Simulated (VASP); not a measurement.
# InBi (F-43m) in VASP: relaxation of cell and atoms with LDA

Aim: the relaxation of cell and atoms of InBi with LDA.

Everything below comes from runs of VASP 6.6.1. Logs are shortened: lines on timing, memory, paths and dates and some standing lists are left out, and cuts for length are marked.

## (1) The cell of the first run

Symmetry: F-43m, No. 216, cubic system. The conventional cell has a = 6.767 Å, b = 6.767 Å, c = 6.767 Å, α = 90.00°, β = 90.00°, γ = 90.00°. Within 3.9 Å of In (site symmetry -43m) lie 4 Bi at 2.93 Å. Within 3.9 Å of Bi (site symmetry -43m) lie 4 In at 2.93 Å.

## (2) Relaxation of cell and atoms, LDA

The input, INCAR:

```
ALGO = Normal ; EDIFF = 1E-7
EDIFFG = -0.01 ; ENCUT = 500
GGA = CA ; GGA_COMPAT = F
IBRION = 2 ; ISIF = 3
ISMEAR = -1 ; LASPH = T
LCHARG = F ; LREAL = F
LWAVE = F ; NELM = 120
NELMIN = 4 ; NSW = 80
PREC = Accurate ; SIGMA = 0.05
```

The input, KPOINTS:

```
k-points
0
Gamma
  6 6 6
```

The input, POSCAR:

```
InBi
1.0
    0.0000000000      3.3835400000      3.3835400000
    3.3835400000      0.0000000000      3.3835400000
    3.3835400000      3.3835400000      0.0000000000
In Bi
1 1
Direct
    0.0000000000      0.0000000000      0.0000000000
    0.2500000000      0.2500000000      0.2500000000
```

Potentials or basis: VASP PAW LDA potentials, release 64 (In_d, Bi_d).

Run with:

```
$ cat potpaw_LDA.64/In_d/POTCAR potpaw_LDA.64/Bi_d/POTCAR > POTCAR
$ mpirun -np 1 vasp_std > vasp.out
```

OUTCAR:

```text
EDIFF = 1E-7
   EDIFFG = -0.01
   ENCUT = 500
   GGA = CA
   IBRION = 2
   ISIF = 3
   ISMEAR = -1
   LASPH = T
   LREAL = F
   NELM = 120
   NELMIN = 4
   NSW = 80
   PREC = Accurate

 ion  position               nearest neighbor table
   1  0.000  0.000  0.000-   2 2.93   2 2.93   2 2.93   2 2.93
   2  0.250  0.250  0.250-   1 2.93   1 2.93   1 2.93   1 2.93

  LATTYP: Found a face centered cubic cell.
 ALAT       =     6.7670800000

  Lattice vectors:

 A1 = (   0.0000000000,   3.3835400000,   3.3835400000)
 A2 = (   3.3835400000,   0.0000000000,   3.3835400000)
 A3 = (   3.3835400000,   3.3835400000,   0.0000000000)

Analysis of symmetry for initial positions (statically):
=====================================================================
 Subroutine PRICEL returns:
 Original cell was already a primitive cell.

 Routine SETGRP: Setting up the symmetry group for a
 face centered cubic supercell.

 Subroutine GETGRP returns: Found 24 space group operations
 (whereof 24 operations were pure point group operations)
 out of a pool of 48 trial point group operations.

The static configuration has the point symmetry T_d .

Analysis of symmetry for dynamics (positions and initial velocities):
=====================================================================
 Subroutine PRICEL returns:
 Original cell was already a primitive cell.

 Routine SETGRP: Setting up the symmetry group for a
 face centered cubic supercell.

 Subroutine GETGRP returns: Found 24 space group operations
 (whereof 24 operations were pure point group operations)
 out of a pool of 48 trial point group operations.

The dynamic configuration has the point symmetry T_d .

 Subroutine INISYM returns: Found 24 space group operations
 (whereof 24 operations are pure point group operations),
 and found     1 'primitive' translations

----------------------------------------------------------------------------------------

                                     Primitive cell

  volume of cell :      77.4719

  direct lattice vectors                    reciprocal lattice vectors
     0.000000000  3.383540000  3.383540000    -0.147774225  0.147774225  0.147774225
     3.383540000  0.000000000  3.383540000     0.147774225 -0.147774225  0.147774225
     3.383540000  3.383540000  0.000000000     0.147774225  0.147774225 -0.147774225

  length of vectors
     4.785048157  4.785048157  4.785048157     0.255952465  0.255952465  0.255952465

  position of ions in fractional coordinates (direct lattice)
     0.000000000  0.000000000  0.000000000
     0.250000000  0.250000000  0.250000000

  ion indices of the primitive-cell ions
   primitive index   ion index
                 1           1
                 2           2

----------------------------------------------------------------------------------------

 KPOINTS: k-points

Automatic generation of k-mesh.
 Grid dimensions read from file:
 generate k-points for:    6    6    6

 Generating k-lattice:

  Cartesian coordinates                     Fractional coordinates (reciprocal lattice)
    -0.024629037  0.024629037  0.024629037     0.166666667  0.000000000  0.000000000
     0.024629037 -0.024629037  0.024629037     0.000000000  0.166666667  0.000000000
     0.024629037  0.024629037 -0.024629037     0.000000000  0.000000000  0.166666667

  Length of vectors
     0.042658744  0.042658744  0.042658744

  Shift w.r.t. Gamma in fractional coordinates (k-lattice)
     0.000000000  0.000000000  0.000000000

 Subroutine IBZKPT returns following result:
 ===========================================

 Found     16 irreducible k-points:

 Following reciprocal coordinates:
            Coordinates               Weight
  0.000000  0.000000  0.000000      1.000000
  0.166667  0.000000  0.000000      8.000000
  0.333333  0.000000  0.000000      8.000000
  0.500000  0.000000  0.000000      4.000000
  0.166667  0.166667  0.000000      6.000000
  0.333333  0.166667  0.000000     24.000000
[... 8 lines left out ...]
 -0.333333  0.333333  0.166667     24.000000
 -0.333333  0.500000  0.166667     12.000000
   k-points           NKPTS =     16   k-points in BZ     NKDIM =     16   number of bands    NBANDS=     18
   number of dos      NEDOS =    301   number of ions     NIONS =      2
   total plane-waves  NPLWV =  46656
   dimension x,y,z NGX =    36 NGY =   36 NGZ =   36
   dimension x,y,z NGXF=    72 NGYF=   72 NGZF=   72
   ions per type =               1   1
   NGX,Y,Z   is equivalent  to a cutoff of  12.51, 12.51, 12.51 a.u.
   NGXF,Y,Z  is equivalent  to a cutoff of  25.01, 25.01, 25.01 a.u.
 SYSTEM =  unknown system
   PREC   = accura    normal or accurate (medium, high low for compatibility)
   ISTART =      0    job   : 0-new  1-cont  2-samecut
   ICHARG =      2    charge: 1-file 2-atom 10-const
   ISPIN  =      1    spin polarized calculation?
   LNONCOLLINEAR =      F non collinear calculations
   LSORBIT =      F    spin-orbit coupling
   LASPH  =      T    aspherical Exc in radial PAW
   ENCUT  =  500.0 eV  36.75 Ry    6.06 a.u.   8.72  8.72  8.72*2*pi/ulx,y,z
   NELM   =    120;   NELMIN=  4; NELMDL= -5     # of ELM steps
   EDIFF  = 0.1E-06   stopping-criterion for ELM
   LREAL  =      F    real-space projection
   EDIFFG = -.1E-01   stopping-criterion for IOM
   NSW    =     80    number of steps for IOM
   IBRION =      2    ionic relax: 0-MD 1-quasi-New 2-CG
   NFREE  =      1    steps in history (QN), initial steepest desc. (CG)
   ISIF   =      3    stress and relaxation
   ISYM   =      2    0-nonsym 1-usesym 2-fastsym
   POTIM  = 0.5000    time-step for ionic-motion
   TEBEG  =    0.0;   TEEND  =   0.0 temperature during run
   PSTRESS=    0.0 pullay stress
   NELECT =      28.0000    total number of electrons
   NUPDOWN=      -1.0000    fix difference up-down
   EMIN   =  10.00;   EMAX   =-10.00  energy-range for DOS
   EFERMI =   0.00;   METHOD = LEGACY
   ISMEAR =    -1;   SIGMA  =   0.05  broadening in eV -4-tet -1-fermi 0-gaus
   EFERMI_NEDOS =   21; number of points for ismear=-14 and -15
   IALGO  =     38    algorithm
   IMIX   =      4    mixing-type and parameters
     AMIX     =   0.40;   BMIX     =  1.00
     AMIX_MAG =   1.60;   BMIX_MAG =  1.00
  volume/ion in A,a.u.               =      38.74       261.40
  Fermi-wavevector in a.u.,A,eV,Ry     =   1.166128  2.203662 18.501941  1.359854
  Thomas-Fermi vector in A             =   2.302645
   LORBIT       =      0    0 simple, 1 ext, 2 COOP (PROOUT), +10 PAW based schemes
   GGA     = CA    functional components
   LHFCALC =     F    Hartree Fock is set to
   AEXX    =    0.0000 exact exchange contribution
   IVDW    =     0    specifies the selected vdW correction
   LEPSILON=     F    determine dielectric tensor
   LRPA    =     F    only Hartree local field effects (RPA)
 conjugate gradient relaxation of ions
 non-spin polarized calculation
  energy-cutoff  :      500.00
  volume of cell :       77.47
 maximum number of plane-waves:      1989
   NGX = 17   NGY = 17   NGZ = 17

--------------------------------------- Ionic step        1  -------------------------------------------

 number of electron      27.9999996 magnetization

 Free energy of the ion-electron system (eV)
  ---------------------------------------------------
  ext. energy  EPLUGINS =         0.00000000
  ---------------------------------------------------
  free energy    TOTEN  =        -7.64879853 eV

  energy without entropy =       -7.64362644  energy(sigma->0) =       -7.64621249

------------------------ aborting loop because EDIFF is reached ----------------------------------------

  FORCE on cell =-STRESS in cart. coord.  units (eV):
  Direction    XX          YY          ZZ          XY          YZ          ZX
  --------------------------------------------------------------------------------------
  -------------------------------------------------------------------------------------
  Total       -0.8593475     -0.8593475     -0.8593475      0.0000000      0.0000000     -0.0000000
  in kB      -17.7719655    -17.7719655    -17.7719655      0.0000000      0.0000000     -0.0000000
  external PRESSURE =     -17.7719655 kB  Pullay stress =       0.0000000 kB

 VOLUME and BASIS-vectors are now :
 -----------------------------------------------------------------------------
  energy-cutoff  :      500.00
  volume of cell :       77.47
      direct lattice vectors                 reciprocal lattice vectors
     0.000000000  3.383540000  3.383540000    -0.147774225  0.147774225  0.147774225
     3.383540000  0.000000000  3.383540000     0.147774225 -0.147774225  0.147774225
     3.383540000  3.383540000  0.000000000     0.147774225  0.147774225 -0.147774225

 POSITION                                       TOTAL-FORCE (eV/Angst)
 -----------------------------------------------------------------------------------
      0.00000      0.00000      0.00000        -0.000000     -0.000000     -0.000000
      1.69177      1.69177      1.69177         0.000000      0.000000      0.000000
 -----------------------------------------------------------------------------------
    total drift:                                0.000000      0.000000      0.000000

  FREE ENERGIE OF THE ION-ELECTRON SYSTEM (eV)
  ---------------------------------------------------
  free  energy   TOTEN  =        -7.6487985328 eV
[... 17 lines left out ...]
 VOLUME and BASIS-vectors are now :
 -----------------------------------------------------------------------------
  energy-cutoff  :      500.00
  volume of cell :       72.75
      direct lattice vectors                 reciprocal lattice vectors
    -0.000000000  3.313403945  3.313403945    -0.150902217  0.150902217  0.150902217
     3.313403945  0.000000000  3.313403945     0.150902217 -0.150902217  0.150902217
     3.313403945  3.313403945 -0.000000000     0.150902217  0.150902217 -0.150902217

 POSITION                                       TOTAL-FORCE (eV/Angst)
 -----------------------------------------------------------------------------------
      6.62681      6.62681      6.62681        -0.000000     -0.000000     -0.000000
      1.65670      1.65670      1.65670         0.000000      0.000000      0.000000
 -----------------------------------------------------------------------------------
    total drift:                                0.000000      0.000000      0.000000

  FREE ENERGIE OF THE ION-ELECTRON SYSTEM (eV)
  ---------------------------------------------------
  free  energy   TOTEN  =        -7.6705130613 eV

  energy  without entropy=       -7.6670066766  energy(sigma->0) =       -7.66875987

--------------------------------------- Ionic step        3  -------------------------------------------

 number of electron      28.0000013 magnetization

 Free energy of the ion-electron system (eV)
  ---------------------------------------------------
  ext. energy  EPLUGINS =         0.00000000
  ---------------------------------------------------
  free energy    TOTEN  =        -7.67160524 eV

  energy without entropy =       -7.66782483  energy(sigma->0) =       -7.66971504

 E-fermi :   4.5806     XC(G=0):  -9.0168

 val. band max:        4.5587640219   @ k =   0.5000   0.0000   0.0000
 cond. band min:       4.7274380160   @ k =   0.3333   0.0000   0.0000
 fundamental gap:      0.1686739941
 Fermi energy:         4.5806052403

 k-point     1 :       0.0000    0.0000    0.0000
  band No.  band energies     occupation
      1     -17.7511      2.00000
      2     -17.7511      2.00000
      3     -17.7511      2.00000
      4     -17.7175      2.00000
      5     -17.7175      2.00000
      6      -9.9238      2.00000
[... 10 lines left out ...]
     17       7.5823      0.00000
     18       7.5823      0.00000

 k-point     2 :       0.1667    0.0000    0.0000
  band No.  band energies     occupation
      1     -17.7512      2.00000
      2     -17.7505      2.00000
      3     -17.7505      2.00000
      4     -17.7169      2.00000
      5     -17.7169      2.00000
      6      -9.9452      2.00000
[... 10 lines left out ...]
     17       8.0267      0.00000
     18       8.1226      0.00000
[... 305 lines left out ...]
 VOLUME and BASIS-vectors are now :
 -----------------------------------------------------------------------------
  energy-cutoff  :      500.00
  volume of cell :       73.56
      direct lattice vectors                 reciprocal lattice vectors
    -0.000000000  3.325546409  3.325546409    -0.150351232  0.150351232  0.150351232
     3.325546409  0.000000000  3.325546409     0.150351232 -0.150351232  0.150351232
     3.325546409  3.325546409 -0.000000000     0.150351232  0.150351232 -0.150351232

 POSITION                                       TOTAL-FORCE (eV/Angst)
 -----------------------------------------------------------------------------------
      0.00000      0.00000      0.00000        -0.000000     -0.000000      0.000000
      1.66277      1.66277      1.66277         0.000000      0.000000     -0.000000
 -----------------------------------------------------------------------------------
    total drift:                                0.000000      0.000000      0.000000

  FREE ENERGIE OF THE ION-ELECTRON SYSTEM (eV)
  ---------------------------------------------------
  free  energy   TOTEN  =        -7.6716052446 eV

  energy  without entropy=       -7.6678248295  energy(sigma->0) =       -7.66971504

 reached required accuracy - stopping structural energy minimisation
```

Wall time 58 s (1 thread of Intel Xeon 8481C, shared host); peak memory 0.18 GiB.

Results:

```
Free energy                           : -7.6716 eV
Relaxed volume                        : 36.78 Å³/atom
Relaxed cell                          : a = 4.703 Å, b = 4.703 Å, c = 4.703 Å, α = 60.00°, β = 60.00°, γ = 60.00°
Space group after relaxing (to 0.1 Å) : F-43m (No. 216)
Energy gained by relaxing             : 11.4 meV/atom
Ionic steps                           : 3
Pressure after relaxing               : 0.0 GPa
Band gap on the k mesh                : zero (bands 14 and 15 overlap by 0.22 eV)
```

The path:
```
step  energy change (eV)  largest force (eV/Å)  pressure (GPa)  volume (Å³)
   1              0.0000                0.0000           -1.78        77.47
   2             -0.0217                0.0000            0.44        72.75
   3             -0.0228                0.0000           -0.01        73.56
```

Final structure:
```
CELL_PARAMETERS angstrom
0.00000 3.32555 3.32555
3.32555 0.00000 3.32555
3.32555 3.32555 0.00000
ATOMIC_POSITIONS crystal
In 0.00000 0.00000 0.00000
Bi 0.25000 0.25000 0.25000
```

Caveat: spin-orbit coupling is left out, which moves the levels of the heavy elements.

The gap in the log of VASP goes by the Fermi energy; the results here count the filled bands.